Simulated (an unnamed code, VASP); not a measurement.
One calculation of Si2W, two programs

The input INCAR:

```
SYSTEM = Si2W
ALGO = Normal
EDIFF = 1E-6
EDIFFG = -0.04
ENCUT = 600
GGA = PE
IBRION = 2
ISIF = 3
ISMEAR = 0
LASPH = .True.
LCHARG = .False.
LREAL = .False.
LWAVE = .False.
NELM = 60
NSW = 90
PREC = Accurate
SIGMA = 0.1
```

File KPOINTS:

```
k-points
0
Gamma
  4 4 6
  0 0 0
```

Contents of POSCAR:

```
Si2W
1.0
    4.9497363965      0.0000000000      0.0000000000
    0.0000000000      5.1004495240      0.0000000000
    0.0000000000      0.0000000000      3.3315533438
Si W
4 2
Direct
    0.2250000000      0.8250000000      0.5000000000
    0.7250000000      0.6750000000      0.0000000000
    0.7750000000      0.1750000000      0.5000000000
    0.2750000000      0.3250000000      0.0000000000
    0.5000000000      0.5000000000      0.5000000000
    0.0000000000      0.0000000000      0.0000000000
```

Input for the unnamed code:

```yaml
crystal:
  lattice:
    - [4.9497363965, 0.0, 0.0]
    - [0.0, 5.100449524, 0.0]
    - [0.0, 0.0, 3.3315533438]
  atoms:
    - { symbol: Si, position: [0.225, 0.825, 0.5] }
    - { symbol: Si, position: [0.725, 0.675, 0.0] }
    - { symbol: Si, position: [0.775, 0.175, 0.5] }
    - { symbol: Si, position: [0.275, 0.325, 0.0] }
    - { symbol: W, position: [0.5, 0.5, 0.5] }
    - { symbol: W, position: [0.0, 0.0, 0.0] }
basis:
  ecutwfc: 420
kpoints:
  mp_grid: { grid: [4, 4, 6] }
hamiltonian:
  xc: pbe
scf:
  occupations: { method: gaussian, width: 0.1 }
  lower_state_search: "off"
output:
  forces: true
  stress: true
  eigenvalues: true
relax:
  adjacent_minimum: "off"
  f_tol: 0.04
  max_steps: 70
  cell: { stress_tol: 0.4 }
```

Alike in both runs: task relaxation of cell and atoms; functional PBE; k mesh 4 × 4 × 6; occupations gaussian, width 0.1 eV; no spin polarisation.

|  | VASP | unnamed code |
| --- | --- | --- |
| version | VASP 6.6.1 | unnamed code |
| potentials or method | VASP PAW PBE potentials, release 64 (Si, W_sv), cutoff 600 eV | scalar-relativistic, plane waves, PAW |
| valence electrons in the cell | 44 | 44 |

|  | VASP | unnamed code | unnamed code less VASP |
| --- | --- | --- | --- |
| gap on the k mesh at the Fermi level, each at its own relaxed structure (eV) | none | none | - |
| relaxed volume (Å³/atom) | 19.50 | 19.56 | +0.062 |
| relaxed cell length with the largest relative difference (Å) | 6.206 | 6.430 | +0.2240 |

A gap of «none» marks a metal or a gap that the smearing closes.

Neither program's run includes spin-orbit coupling. Noted on VASP's run: the volume moved by over 15 %.

How long it took:

|  | unnamed code | VASP |
| --- | --- | --- |
| wall time | 171 s | not given |
| run on | 1 thread | 1 core |
| processor | Intel Xeon Platinum 8259CL (Skylake/Cascade Lake) | Intel Xeon 6975P-C (Granite Rapids) |
| launch command | `dft run input.yaml --threads 1 --pin off --max-ram 2560MiB --backend cpu --events-out ev --progress --plain --runs-dir out` | `mpirun -np 1 vasp_std > vasp.out` |

Each time is that of a single run on a shared host, so it is rough. The unnamed code's time covers its whole relaxation, of 15 steps. The unnamed code was a development build.
